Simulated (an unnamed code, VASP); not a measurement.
Two plane-wave programs on Li3H

File INCAR:

```
SYSTEM = Li3H
PREC = Accurate
ENCUT = 600
EDIFF = 1E-6
ISMEAR = 0
SIGMA = 0.1
LREAL = .False.
LASPH = .True.
NELM = 80
ALGO = Normal
ISIF = 3
LWAVE = .False.
LCHARG = .False.
GGA = PE
IBRION = 2
NSW = 90
EDIFFG = -0.04
```

KPOINTS

```
regular mesh
0
Gamma
  6 6 6
  0 0 0
```

POSCAR

```
Li3H
1.0
    3.4611568026      0.0000000000      0.0000000000
    0.0000000000      3.4611568026      0.0000000000
    0.0000000000      0.0000000000      3.4611568026
Li H
3 1
Direct
    0.0000000000      0.5000000000      0.5000000000
    0.5000000000      0.0000000000      0.5000000000
    0.5000000000      0.5000000000      0.0000000000
    0.0000000000      0.0000000000      0.0000000000
```

Input for the unnamed code:

```yaml
crystal:
  lattice:
    - [3.4611568026, 0.0, 0.0]
    - [0.0, 3.4611568026, 0.0]
    - [0.0, 0.0, 3.4611568026]
  atoms:
    - { symbol: Li, position: [0.0, 0.5, 0.5] }
    - { symbol: Li, position: [0.5, 0.0, 0.5] }
    - { symbol: Li, position: [0.5, 0.5, 0.0] }
    - { symbol: H, position: [0.0, 0.0, 0.0] }
basis:
  ecutwfc: 420
kpoints:
  mp_grid: { grid: [6, 6, 6] }
hamiltonian:
  xc: pbe
scf:
  occupations: { method: gaussian, width: 0.1 }
  lower_state_search: "off"
output:
  forces: true
  stress: true
  eigenvalues: true
relax:
  adjacent_minimum: "off"
  f_tol: 0.04
  max_steps: 70
  cell: { stress_tol: 0.4 }
```

Alike in both runs: task relaxation of cell and atoms; functional PBE; k mesh 6 × 6 × 6; occupations gaussian, width 0.1 eV; no spin polarisation.

```csv
,VASP,unnamed code
version,VASP 6.6.1,unnamed code
potentials or method,"VASP PAW PBE potentials, release 64 (Li_sv, H), cutoff 600 eV","scalar-relativistic, plane waves, PAW"
valence electrons in the cell,10,10
```

The unnamed code gave:

```
gap on the k mesh at the Fermi level, each at its own relaxed structure (eV)  : none
relaxed volume (Å³/atom)                                                      : 14.45
relaxed length of the cell vector where the two differ most in proportion (Å) : 3.866
```

Question: Estimate VASP's values.

Answer: gap on the k mesh at the Fermi level, each at its own relaxed structure (eV): none; relaxed volume (Å³/atom): 14.34; relaxed length of the cell vector where the two differ most in proportion (Å): 3.856.

A gap of «none» marks a metal or a gap that the smearing closes.

Noted on VASP's run: the cutoff is under 1.25 times that of the potentials, so the pressure is a little rough; the volume moved by over 15 %.

How long it took:

|  | unnamed code | VASP |
| --- | --- | --- |
| wall time | 3.5 s | not given |
| run on | 1 thread | 1 core |
| processor | Arm Neoverse V1 | virtual AMD Turin |
| launch command | `dft run input.yaml --threads 1 --pin off --max-ram 2560MiB --backend cpu --events-out ev --progress --plain --runs-dir out` | `mpirun -np 1 vasp_std > vasp.out` |

Each time is that of a single run on a shared host, so it is rough. The unnamed code's time covers its whole relaxation, of 5 steps. The unnamed code was a development build. These times show the scale of the cost.
